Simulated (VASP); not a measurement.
Runs of VASP 6.6.1 on CuI. The structure is that of space group F-43m (No. 216), or close to it. The cells are those of the table. 

```tsv
task	level	cell	k mesh	cutoff (eV)	smearing	grid for exact exchange (PRECFOCK)	share of exact exchange	gap on the mesh (eV)	pressure (GPa)
single point	revPBE	a = 4.287 Å, angles 60.0°, 2 atoms	8 × 8 × 8	520	fermi-dirac 0.05 eV	-	-	1.24	1.8
single point	PBEsol	a = 4.316 Å, angles 60.0°, 2 atoms	8 × 8 × 8	600	fermi-dirac 0.05 eV	-	-	0.98	-2.8
single point	PBE0	a = 4.287 Å, angles 60.0°, 2 atoms	4 × 4 × 4	520	fermi-dirac 0.05 eV	Normal	0.25	3.31	0.4
single point	RPBE	a = 4.287 Å, angles 60.0°, 2 atoms	8 × 8 × 8	520	fermi-dirac 0.05 eV	-	-	1.28	2.4
relaxation of cell and atoms	PBE0	relaxed from a = 4.287 Å, angles 60.0°, 2 atoms	4 × 4 × 4	600	fermi-dirac 0.05 eV	Normal	0.25	3.29	0.0
single point	PBE	a = 4.287 Å, angles 60.0°, 2 atoms	8 × 8 × 8	600	tetrahedron	-	-	1.14	(a)
single point	PBEsol	a = 4.371 Å, angles 60.0°, 2 atoms	8 × 8 × 8	600	fermi-dirac 0.05 eV	-	-	0.89	(b)
dielectric tensor	PBE	a = 4.287 Å, angles 60.0°, 2 atoms	8 × 8 × 8	520	gaussian 0.01 eV	-	-	1.14	-
```

Alike in all rows: potentials or basis VASP PAW PBE potentials, release 64 (I, Cu); no spin polarisation.

Task: Fill in the values left out.

Result: (a) 0.3; (b) -3.9.

Caveats: some runs use coarse meshes; spin-orbit coupling is left out, which moves the levels of the heavy elements; the PAW data sets were made with another functional, which shifts forces and pressure a little (at least some runs); the cell stands under tension (at least some runs).

A k mesh can miss the band edges, and the runs leave out spin-orbit coupling on I.

Timing: 8 timed runs behind this (inputs of 2 atoms) took 16 s to 26 min of wall time each (median 46 s), on one MPI rank of various AMD EPYC and Intel Xeon processors. Of these: revPBE single point, 16 s; RPBE single point, 22 s; PBEsol single point (2 runs), 33 to 35 s each; PBE single point, 56 s; PBE0 single point, 5.5 min; PBE0 cell relaxation, 26 min. Launch command: `mpirun -np 1 vasp_std > vasp.out`. This isn't a like-for-like benchmark. The hosts were shared, so the times are rough.
